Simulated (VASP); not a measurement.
# SnC4: single point with PBE

The system is SnC4.

```
CELL_PARAMETERS angstrom
3.77660 0.00000 0.00000
-1.88830 3.27063 0.00000
0.00000 0.00000 5.18889
ATOMIC_POSITIONS crystal
Sn 0.00000 0.00000 0.50000
C 0.37795 0.00000 0.00000
C 0.00000 0.37795 0.00000
C 0.62205 0.62205 0.00000
C 0.00000 0.00000 0.00000
```

The cell was generated, and may not be a known phase.

```yaml
Program: VASP 6.6.1
Task: single point
Functional: PBE
Potentials_or_basis: VASP PAW PBE potentials, release 64 (Sn_d, C)
Cutoff: 600 eV
k_mesh: 4 × 4 × 4
Occupations: gaussian, width 0.2 eV
Spin: no spin polarisation
```

| Property | Result |
| --- | --- |
| Pressure | -0.2 GPa |
| Largest force | 0.005 eV/Å |
| Band gap on the k mesh | zero (bands 15 and 16 overlap by 2.17 eV) |

Forces on the atoms (eV/Å):
```
Sn   0.000  0.000  0.000
C   -0.005  0.000  0.000
C    0.002 -0.004  0.000
C    0.002  0.004  0.000
C    0.000  0.000  0.000
```

Stress tensor (GPa, compression positive):
```
-0.36  0.00  0.00
 0.00 -0.36  0.00
 0.00  0.00  0.03
```

Levels at points of the mesh, in eV from the Fermi level:
```
           k point  band 11  band 12  band 13  band 14  band 15  band 16  band 17  band 18  band 19  band 20
(0.00, 0.00, 0.00)    -7.30    -4.67    -4.17    -4.17     1.51     1.51     2.79     4.46     4.46     4.69
(0.50, 0.00, 0.00)    -5.77    -3.59    -2.79    -1.86    -0.50     0.18     2.36     2.82     3.03     4.14
(0.00, 0.00, 0.50)    -4.67    -4.17    -4.17    -3.74     0.58     1.08     1.08     2.68     4.77     4.77
(0.50, 0.00, 0.50)    -4.37    -3.52    -2.01    -0.48    -0.45     0.82     2.08     2.45     2.67     2.96
```

Wall time 16 s on 1 thread of Intel Xeon 8481C, on a shared host, peak memory 0.19 GiB.

Caveat: the k points lie up to 0.48 Å⁻¹ apart, too coarse for converged energies and pressures of a metal; spin-orbit coupling is left out, which moves the levels of the heavy elements.
